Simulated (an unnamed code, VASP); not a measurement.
LuC in VASP and in the unnamed code

The input INCAR:

```
PREC = Accurate
ENCUT = 520
EDIFF = 1E-6
ISMEAR = 0
SIGMA = 0.05
LREAL = False
LASPH = True
NELM = 80
ALGO = Normal
ISIF = 2
LWAVE = False
LCHARG = False
GGA = PE
NBANDS = 22
```

Contents of KPOINTS:

```
regular mesh
0
Gamma
  12 12 10
```

Contents of POSCAR:

```
LuC
1.0
    3.4726611932      0.0000000000      0.0000000000
   -1.7363305966      3.0074128120      0.0000000000
    0.0000000000      0.0000000000      2.9499970834
Lu C
1 1
Direct
    0.0033251172      0.0066502344      0.0000000000
    0.6666666667      0.3333333333      0.5000000000
```

Input for the unnamed code:

```yaml
crystal:
  lattice:
    - [3.4726611932, 0.0, 0.0]
    - [-1.7363305966, 3.007412812, 0.0]
    - [0.0, 0.0, 2.9499970834]
  atoms:
    - { symbol: Lu, position: [0.0033251172, 0.0066502344, 0.0] }
    - { symbol: C, position: [0.6666666667, 0.3333333333, 0.5] }
basis:
  ecutwfc: 420
  ecutrho_ratio: 4
kpoints:
  mp_grid: { grid: [12, 12, 10] }
hamiltonian:
  xc: pbe
scf:
  occupations: { method: gaussian, width: 0.05 }
output:
  forces: true
  stress: true
  eigenvalues: true
  write_density: true
  write_potential: true
  elf: true
  volumetric_format: npy
```

Alike in both runs: task single point; functional PBE; k mesh 12 × 12 × 10; occupations gaussian, width 0.05 eV; no spin polarisation.

|  | VASP | unnamed code |
| --- | --- | --- |
| version | VASP 6.6.1 | unnamed code |
| potentials or method | VASP PAW PBE potentials, release 64 (Lu, C), cutoff 520 eV | scalar-relativistic, plane waves, PAW |
| valence electrons in the cell | 29 | 29 |

```tsv
	VASP	unnamed code	unnamed code less VASP
gap on the k mesh at the Fermi level (eV)	none	none	-
pressure (GPa)	0.6	0.0	-0.64
traceless stress, the component that is largest in VASP (GPa)	-0.14	-0.09	+0.052
rms of the force components (eV/Å)	0.013	0.011	-0.0019
```

Atom by atom the forces differ by 0.002 eV/Å (rms over components). A gap of «none» marks a metal or a gap that the smearing closes. The functional is the same, so the differences come from potentials, cutoffs and numerics.

Spin-orbit coupling is off throughout.

How long it took:

|  | VASP | unnamed code |
| --- | --- | --- |
| wall time | not given | 10 s |
| run on | 1 core | 2 threads |
| processor | AMD EPYC 7R13 | Arm Neoverse V2 |
| launch command | `mpirun -np 1 vasp_std > vasp.out` | `dft run input.yaml --threads 2 --pin off --max-ram 2662MiB --backend cpu --events-out ev --progress --plain --runs-dir out` |

Each time is that of a single run on a shared host, so it is rough. A time includes anything else that the run computed. The unnamed code was a development build.
